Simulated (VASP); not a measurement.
# Ge2Sb3Se (P6/mmm) in VASP: a series of runs

Runs on Ge2Sb3Se. Level: PBE. Tasks: single point.

Everything below comes from runs of VASP 6.6.1. Logs are shortened: lines on timing, memory, paths and dates and some standing lists are left out, and cuts for length are marked.

## 1. The cell of the first run

Symmetry: P6/mmm, No. 191, hexagonal system. The conventional cell has a = 6.816 Å, b = 6.816 Å, c = 3.763 Å, α = 90.00°, β = 90.00°, γ = 120.00°. Within 3.6 Å of Ge (site symmetry -6m2) lie 6 Sb at 2.72 Å. Within 3.6 Å of Sb (site symmetry mmm) lie 4 Ge at 2.72 Å and 4 Sb at 3.41 Å. Se (site symmetry 6/mmm) has 2 Se at 3.76 Å and 12 Sb at 3.89 Å and 6 Ge at 3.94 Å within 4.9 Å.

The cell was generated, and may not be a known phase.

## 2. Single point, PBE

File INCAR:

```
SYSTEM = Ge2Sb3Se
  PREC = Accurate
  ENCUT = 500
  EDIFF = 1E-6
  ISMEAR = 0
  SIGMA = 0.1
  LREAL = .FALSE.
  LASPH = .TRUE.
  NELM = 120
  ALGO = Normal
  ISIF = 2
  LWAVE = .FALSE.
  LCHARG = .FALSE.
  GGA = PE
  NBANDS = 34
  GGA_COMPAT = .FALSE.
```

File KPOINTS:

```
regular mesh
0
G
  3 3 4
  0 0 0
```

File POSCAR:

```
Ge2Sb3Se
1.0
    6.8162817600      0.0000000000      0.0000000000
   -3.4081408800      5.9030731600      0.0000000000
    0.0000000000      0.0000000000      3.7628302300
Ge Sb Se
2 3 1
Direct
    0.3333333300      0.6666666700      0.0000000000
    0.6666666700      0.3333333300      0.0000000000
    0.5000000000      0.0000000000      0.5000000000
    0.5000000000      0.5000000000      0.5000000000
    0.0000000000      0.5000000000      0.5000000000
    0.0000000000      0.0000000000      0.0000000000
```

Potentials or basis: VASP PAW PBE potentials, release 64 (Ge_d, Sb, Se).

Command:

```console
$ cat potpaw_PBE.64/Ge_d/POTCAR potpaw_PBE.64/Sb/POTCAR potpaw_PBE.64/Se/POTCAR > POTCAR
$ mpirun -np 1 vasp_std > vasp.out
```

OUTCAR:

```text
SYSTEM = Ge2Sb3Se
   PREC = Accurate
   ENCUT = 500
   EDIFF = 1E-6
   ISMEAR = 0
   LREAL = .FALSE.
   LASPH = .TRUE.
   NELM = 120
   ISIF = 2
   GGA = PE

 ion  position               nearest neighbor table
   1  0.333  0.667  0.000-   3 2.72   3 2.72   5 2.72   5 2.72   4 2.72   4 2.72
   2  0.667  0.333  0.000-   3 2.72   3 2.72   5 2.72   5 2.72   4 2.72   4 2.72
   3  0.500  0.000  0.500-   1 2.72   2 2.72   1 2.72   2 2.72   4 3.41   5 3.41   4 3.41   5 3.41

   4  0.500  0.500  0.500-   1 2.72   2 2.72   1 2.72   2 2.72   3 3.41   3 3.41   5 3.41   5 3.41

   5  0.000  0.500  0.500-   1 2.72   2 2.72   1 2.72   2 2.72   3 3.41   3 3.41   4 3.41   4 3.41

   6  0.000  0.000  0.000-

  LATTYP: Found a hexagonal cell.
 ALAT       =     6.8162817600
 C/A-ratio  =     0.5520356057

  Lattice vectors:

 A1 = (   6.8162817600,   0.0000000000,   0.0000000000)
 A2 = (  -3.4081408800,   5.9030731600,   0.0000000000)
 A3 = (   0.0000000000,   0.0000000000,   3.7628302300)

Analysis of symmetry for initial positions (statically):
=====================================================================
 Subroutine PRICEL returns:
 Original cell was already a primitive cell.

 Routine SETGRP: Setting up the symmetry group for a
 hexagonal supercell.

 Subroutine GETGRP returns: Found 24 space group operations
 (whereof 24 operations were pure point group operations)
 out of a pool of 24 trial point group operations.

The static configuration has the point symmetry D_6h.

Analysis of symmetry for dynamics (positions and initial velocities):
=====================================================================
 Subroutine PRICEL returns:
 Original cell was already a primitive cell.

 Routine SETGRP: Setting up the symmetry group for a
 hexagonal supercell.

 Subroutine GETGRP returns: Found 24 space group operations
 (whereof 24 operations were pure point group operations)
 out of a pool of 24 trial point group operations.

The dynamic configuration has the point symmetry D_6h.

 Subroutine INISYM returns: Found 24 space group operations
 (whereof 24 operations are pure point group operations),
 and found     1 'primitive' translations

----------------------------------------------------------------------------------------

                                     Primitive cell

  volume of cell :     151.4050

  direct lattice vectors                    reciprocal lattice vectors
     6.816281760  0.000000000  0.000000000     0.146707550  0.084701644  0.000000000
    -3.408140880  5.903073160  0.000000000     0.000000000  0.169403288  0.000000000
     0.000000000  0.000000000  3.762830230     0.000000000  0.000000000  0.265757406

  length of vectors
     6.816281760  6.816281757  3.762830230     0.169403287  0.169403288  0.265757406

  position of ions in fractional coordinates (direct lattice)
     0.333333330  0.666666670  0.000000000
     0.666666670  0.333333330  0.000000000
     0.500000000  0.000000000  0.500000000
     0.500000000  0.500000000  0.500000000
     0.000000000  0.500000000  0.500000000
     0.000000000  0.000000000  0.000000000

  ion indices of the primitive-cell ions
   primitive index   ion index
                 1           1
                 2           2
                 3           3
                 4           4
                 5           5
                 6           6

----------------------------------------------------------------------------------------

 KPOINTS: regular mesh

Automatic generation of k-mesh.
 Grid dimensions read from file:
 generate k-points for:    3    3    4

 Generating k-lattice:

  Cartesian coordinates                     Fractional coordinates (reciprocal lattice)
     0.048902517  0.028233881  0.000000000     0.333333333  0.000000000  0.000000000
     0.000000000  0.056467763  0.000000000     0.000000000  0.333333333  0.000000000
     0.000000000  0.000000000  0.066439351     0.000000000  0.000000000  0.250000000

  Length of vectors
     0.056467762  0.056467763  0.066439351

  Shift w.r.t. Gamma in fractional coordinates (k-lattice)
     0.000000000  0.000000000  0.000000000

 Subroutine IBZKPT returns following result:
 ===========================================

 Found      9 irreducible k-points:

 Following reciprocal coordinates:
            Coordinates               Weight
  0.000000  0.000000  0.000000      1.000000
  0.333333  0.000000  0.000000      6.000000
  0.333333  0.333333  0.000000      2.000000
  0.000000  0.000000  0.250000      2.000000
  0.333333  0.000000  0.250000     12.000000
  0.333333  0.333333  0.250000      4.000000
  0.000000  0.000000  0.500000      1.000000
  0.333333  0.000000  0.500000      6.000000
  0.333333  0.333333  0.500000      2.000000
   k-points           NKPTS =      9   k-points in BZ     NKDIM =      9   number of bands    NBANDS=     34
   number of dos      NEDOS =    301   number of ions     NIONS =      6
   total plane-waves  NPLWV =  70000
   dimension x,y,z NGX =    50 NGY =   50 NGZ =   28
   dimension x,y,z NGXF=   100 NGYF=  100 NGZF=   56
   ions per type =               2   3   1
   NGX,Y,Z   is equivalent  to a cutoff of  12.19, 12.19, 12.37 a.u.
   NGXF,Y,Z  is equivalent  to a cutoff of  24.39, 24.39, 24.74 a.u.
 SYSTEM =  Ge2Sb3Se
   PREC   = accura    normal or accurate (medium, high low for compatibility)
   ISTART =      0    job   : 0-new  1-cont  2-samecut
   ICHARG =      2    charge: 1-file 2-atom 10-const
   ISPIN  =      1    spin polarized calculation?
   LNONCOLLINEAR =      F non collinear calculations
   LSORBIT =      F    spin-orbit coupling
   LASPH  =      T    aspherical Exc in radial PAW
   ENCUT  =  500.0 eV  36.75 Ry    6.06 a.u.  12.43 12.43  6.86*2*pi/ulx,y,z
   NELM   =    120;   NELMIN=  2; NELMDL= -5     # of ELM steps
   EDIFF  = 0.1E-05   stopping-criterion for ELM
   LREAL  =      F    real-space projection
   EDIFFG = 0.1E-04   stopping-criterion for IOM
   NSW    =      0    number of steps for IOM
   IBRION =     -1    ionic relax: 0-MD 1-quasi-New 2-CG
   NFREE  =      0    steps in history (QN), initial steepest desc. (CG)
   ISIF   =      2    stress and relaxation
   ISYM   =      2    0-nonsym 1-usesym 2-fastsym
   POTIM  = 0.5000    time-step for ionic-motion
   TEBEG  =    0.0;   TEEND  =   0.0 temperature during run
   PSTRESS=    0.0 pullay stress
   NELECT =      49.0000    total number of electrons
   NUPDOWN=      -1.0000    fix difference up-down
   EMIN   =  10.00;   EMAX   =-10.00  energy-range for DOS
   EFERMI =   0.00;   METHOD = LEGACY
   ISMEAR =     0;   SIGMA  =   0.10  broadening in eV -4-tet -1-fermi 0-gaus
   EFERMI_NEDOS =   21; number of points for ismear=-14 and -15
   IALGO  =     38    algorithm
   IMIX   =      4    mixing-type and parameters
     AMIX     =   0.40;   BMIX     =  1.00
     AMIX_MAG =   1.60;   BMIX_MAG =  1.00
  volume/ion in A,a.u.               =      25.23       170.29
  Fermi-wavevector in a.u.,A,eV,Ry     =   1.123984  2.124022 17.188781  1.263340
  Thomas-Fermi vector in A             =   2.260653
   LORBIT       =      0    0 simple, 1 ext, 2 COOP (PROOUT), +10 PAW based schemes
   GGA     = PE    functional components
   LHFCALC =     F    Hartree Fock is set to
   AEXX    =    0.0000 exact exchange contribution
   IVDW    =     0    specifies the selected vdW correction
   LEPSILON=     F    determine dielectric tensor
   LRPA    =     F    only Hartree local field effects (RPA)
 non-spin polarized calculation
 Gauss-broadening in eV      SIGMA  =   0.10
  energy-cutoff  :      500.00
  volume of cell :      151.41
 maximum number of plane-waves:      3877
 NGX is ok and might be reduce to    50

 number of electron      48.9999990 magnetization

 Free energy of the ion-electron system (eV)
  ---------------------------------------------------
  ext. energy  EPLUGINS =         0.00000000
  ---------------------------------------------------
  free energy    TOTEN  =       -21.36328910 eV

  energy without entropy =      -21.33733836  energy(sigma->0) =      -21.35031373

 E-fermi :   6.3682     XC(G=0):  -9.9660

 val. band max:        6.3623578242   @ k =   0.3333   0.3333   0.0000
 cond. band min:       6.3759535261   @ k =   0.3333   0.0000   0.2500
 fundamental gap:      0.0135957018
 Fermi energy:         6.3681882690

 k-point     1 :       0.0000    0.0000    0.0000
  band No.  band energies     occupation
      1     -18.5537      2.00000
      2     -18.5537      2.00000
      3     -18.5473      2.00000
      4     -18.5473      2.00000
      5     -18.5445      2.00000
      6     -18.5434      2.00000
[... 26 lines left out ...]
     33      11.7335      0.00000
     34      11.7335      0.00000

 k-point     2 :       0.3333    0.0000    0.0000
  band No.  band energies     occupation
      1     -18.5537      2.00000
      2     -18.5523      2.00000
      3     -18.5486      2.00000
      4     -18.5473      2.00000
      5     -18.5445      2.00000
      6     -18.5440      2.00000
[... 26 lines left out ...]
     33      12.1903      0.00000
     34      12.4440      0.00000

 k-point     3 :       0.3333    0.3333    0.0000
  band No.  band energies     occupation
      1     -18.5537      2.00000
      2     -18.5505      2.00000
      3     -18.5505      2.00000
      4     -18.5473      2.00000
      5     -18.5443      2.00000
      6     -18.5443      2.00000
[... 26 lines left out ...]
     33      10.8133      0.00000
     34      12.9355      0.00000

 k-point     4 :       0.0000    0.0000    0.2500
  band No.  band energies     occupation
      1     -18.5572      2.00000
      2     -18.5572      2.00000
      3     -18.5520      2.00000
      4     -18.5520      2.00000
      5     -18.5418      2.00000
      6     -18.5418      2.00000
[... 26 lines left out ...]
     33      11.7283      0.00000
     34      12.0397      0.00000

 k-point     5 :       0.3333    0.0000    0.2500
  band No.  band energies     occupation
      1     -18.5574      2.00000
      2     -18.5562      2.00000
      3     -18.5531      2.00000
      4     -18.5519      2.00000
      5     -18.5425      2.00000
      6     -18.5416      2.00000
[... 26 lines left out ...]
     33      11.8439      0.00000
     34      12.2073      0.00000

 k-point     6 :       0.3333    0.3333    0.2500
  band No.  band energies     occupation
      1     -18.5575      2.00000
      2     -18.5547      2.00000
      3     -18.5547      2.00000
      4     -18.5518      2.00000
      5     -18.5432      2.00000
      6     -18.5400      2.00000
[... 26 lines left out ...]
     33      12.3336      0.00000
     34      12.3336      0.00000

 k-point     7 :       0.0000    0.0000    0.5000
  band No.  band energies     occupation
      1     -18.5607      2.00000
      2     -18.5607      2.00000
      3     -18.5568      2.00000
      4     -18.5568      2.00000
      5     -18.5416      2.00000
      6     -18.5416      2.00000
[... 26 lines left out ...]
     33      12.5097      0.00000
     34      13.5402      0.00000

 k-point     8 :       0.3333    0.0000    0.5000
  band No.  band energies     occupation
      1     -18.5610      2.00000
      2     -18.5601      2.00000
      3     -18.5574      2.00000
      4     -18.5564      2.00000
      5     -18.5422      2.00000
      6     -18.5411      2.00000
[... 26 lines left out ...]
     33      11.3741      0.00000
     34      13.2597      0.00000

 k-point     9 :       0.3333    0.3333    0.5000
  band No.  band energies     occupation
      1     -18.5613      2.00000
      2     -18.5587      2.00000
      3     -18.5587      2.00000
      4     -18.5561      2.00000
      5     -18.5427      2.00000
      6     -18.5393      2.00000
[... 26 lines left out ...]
     33      11.6211      0.00000
     34      11.6211      0.00000

------------------------ aborting loop because EDIFF is reached ----------------------------------------

  FORCE on cell =-STRESS in cart. coord.  units (eV):
  Direction    XX          YY          ZZ          XY          YZ          ZX
  --------------------------------------------------------------------------------------
  -------------------------------------------------------------------------------------
  Total        6.0880965      6.0880965      8.8081424      0.0000000      0.0000000      0.0000000
  in kB       64.4246084     64.4246084     93.2082996      0.0000000      0.0000000      0.0000000
  external PRESSURE =      74.0191721 kB  Pullay stress =       0.0000000 kB

 VOLUME and BASIS-vectors are now :
 -----------------------------------------------------------------------------
  energy-cutoff  :      500.00
  volume of cell :      151.41
      direct lattice vectors                 reciprocal lattice vectors
     6.816281760  0.000000000  0.000000000     0.146707550  0.084701644  0.000000000
    -3.408140880  5.903073160  0.000000000     0.000000000  0.169403288  0.000000000
     0.000000000  0.000000000  3.762830230     0.000000000  0.000000000  0.265757406

 POSITION                                       TOTAL-FORCE (eV/Angst)
 -----------------------------------------------------------------------------------
     -0.00000      3.93538      0.00000         0.000000     -0.000000      0.000000
      3.40814      1.96769      0.00000        -0.000000      0.000000      0.000000
      3.40814      0.00000      1.88142        -0.000000      0.000000      0.000000
      1.70407      2.95154      1.88142        -0.000000      0.000000      0.000000
     -1.70407      2.95154      1.88142        -0.000000      0.000000      0.000000
      0.00000      0.00000      0.00000        -0.000000      0.000000      0.000000
 -----------------------------------------------------------------------------------
    total drift:                               -0.000000      0.000000     -0.000000

  FREE ENERGIE OF THE ION-ELECTRON SYSTEM (eV)
  ---------------------------------------------------
  free  energy   TOTEN  =       -21.3632890957 eV

  energy  without entropy=      -21.3373383641  energy(sigma->0) =      -21.35031373
```

Wall time 52 s (1 thread of Intel Xeon (Emerald Rapids), shared host); peak memory 0.27 GiB.

Results:

```
Free energy            : -21.3633 eV
Pressure               : 7.4 GPa
Band gap on the k mesh : zero (an odd number of electrons rules out a gap without spin polarisation)
```

Stress tensor (GPa, compression positive):
```
6.44 0.00 0.00
0.00 6.44 0.00
0.00 0.00 9.32
```

Caveat: the k points lie up to 0.42 Å⁻¹ apart, too coarse for converged energies and pressures of a metal; spin-orbit coupling is left out, which moves the levels of the heavy elements; an odd number of electrons without spin polarisation forces a metal; a magnetic or distorted state may lie lower.

## 3. Single point, PBE

This run uses another cell than the first one, of 27.72 Å³/atom.

File INCAR:

```
ALGO = Normal
EDIFF = 1E-6
ENCUT = 500
GGA = PE
GGA_COMPAT = F
ISIF = 2
ISMEAR = 0
LASPH = T
LCHARG = F
LREAL = F
LWAVE = F
NBANDS = 34
NELM = 120
PREC = Accurate
SIGMA = 0.1
```

File KPOINTS:

```
k-points
0
Gamma
  3 3 4
```

File POSCAR:

```
Ge2Sb3Se
1.0
    6.7015841948      0.0000000000      0.0000000000
   -3.3507920974      5.8037421583      0.0000000000
    0.0000000000      0.0000000000      4.2759500294
Ge Sb Se
2 3 1
Direct
    0.3333333333      0.6666666667      0.0000000000
    0.6666666667      0.3333333333      0.0000000000
    0.5000000000      0.0000000000      0.5000000000
    0.5000000000      0.5000000000      0.5000000000
    0.0000000000      0.5000000000      0.5000000000
    0.0000000000      0.0000000000      0.0000000000
```

Potentials or basis: VASP PAW PBE potentials, release 64 (Ge_d, Sb, Se).

Command:

```console
$ cat potpaw_PBE.64/Ge_d/POTCAR potpaw_PBE.64/Sb/POTCAR potpaw_PBE.64/Se/POTCAR > POTCAR
$ mpirun -np 1 vasp_std > vasp.out
```

OUTCAR:

```text
EDIFF = 1E-6
   ENCUT = 500
   GGA = PE
   ISIF = 2
   ISMEAR = 0
   LASPH = T
   LREAL = F
   NELM = 120
   PREC = Accurate

 ion  position               nearest neighbor table
   1  0.333  0.667  0.000-   5 2.88   5 2.88   3 2.88   3 2.88   4 2.88   4 2.88
   2  0.667  0.333  0.000-   5 2.88   5 2.88   3 2.88   3 2.88   4 2.88   4 2.88
   3  0.500  0.000  0.500-   1 2.88   2 2.88   1 2.88   2 2.88   4 3.35   5 3.35   4 3.35   5 3.35

   4  0.500  0.500  0.500-   1 2.88   2 2.88   1 2.88   2 2.88   5 3.35   5 3.35   3 3.35   3 3.35
[... 527 lines left out ...]
  -------------------------------------------------------------------------------------
  Total       -0.0645787     -0.0645787      0.0129054      0.0000000     -0.0000000      0.0000000
  in kB       -0.6221305     -0.6221305      0.1243269      0.0000000     -0.0000000      0.0000000
  external PRESSURE =      -0.3733113 kB  Pullay stress =       0.0000000 kB

 VOLUME and BASIS-vectors are now :
 -----------------------------------------------------------------------------
  energy-cutoff  :      500.00
  volume of cell :      166.31
      direct lattice vectors                 reciprocal lattice vectors
     6.701584195  0.000000000  0.000000000     0.149218449  0.086151312  0.000000000
    -3.350792097  5.803742158  0.000000000     0.000000000  0.172302624  0.000000000
     0.000000000  0.000000000  4.275950029     0.000000000  0.000000000  0.233866157

 POSITION                                       TOTAL-FORCE (eV/Angst)
 -----------------------------------------------------------------------------------
     -0.00000      3.86916      0.00000        -0.000000      0.000000      0.000000
      3.35079      1.93458      0.00000         0.000000      0.000000     -0.000000
      3.35079      0.00000      2.13798         0.000000      0.000000      0.000000
      1.67540      2.90187      2.13798         0.000000      0.000000      0.000000
     -1.67540      2.90187      2.13798        -0.000000      0.000000      0.000000
      0.00000      0.00000      0.00000         0.000000      0.000000      0.000000
 -----------------------------------------------------------------------------------
    total drift:                                0.000000     -0.000000     -0.000000

  FREE ENERGIE OF THE ION-ELECTRON SYSTEM (eV)
  ---------------------------------------------------
  free  energy   TOTEN  =       -21.9435440170 eV

  energy  without entropy=      -21.9226714555  energy(sigma->0) =      -21.93310774
```

stdout:

```text
POSCAR found type information on POSCAR GeSbSe
 POSCAR found :  3 types and       6 ions
 scaLAPACK will be used
 LDA part: xc-table for (Slater+PW92), standard interpolation
 POSCAR, INCAR and KPOINTS ok, starting setup
 FFT: planning ... GRIDC
 FFT: planning ... GRID_SOFT
 FFT: planning ... GRID
 WAVECAR not read
 entering main loop
```

Run time: 59 s. Hardware: 1 thread of Intel Xeon 8481C, shared host; peak memory 0.29 GiB.

Results:

- Free energy: -21.9435 eV
- Pressure: 0.0 GPa
- Band gap on the k mesh: zero (an odd number of electrons rules out a gap without spin polarisation)

Caveat: the k points lie up to 0.37 Å⁻¹ apart, too coarse for converged energies and pressures of a metal; spin-orbit coupling is left out, which moves the levels of the heavy elements; an odd number of electrons without spin polarisation forces a metal; a magnetic or distorted state may lie lower.

The gap in the log of VASP goes by the Fermi energy; the results here count the filled bands.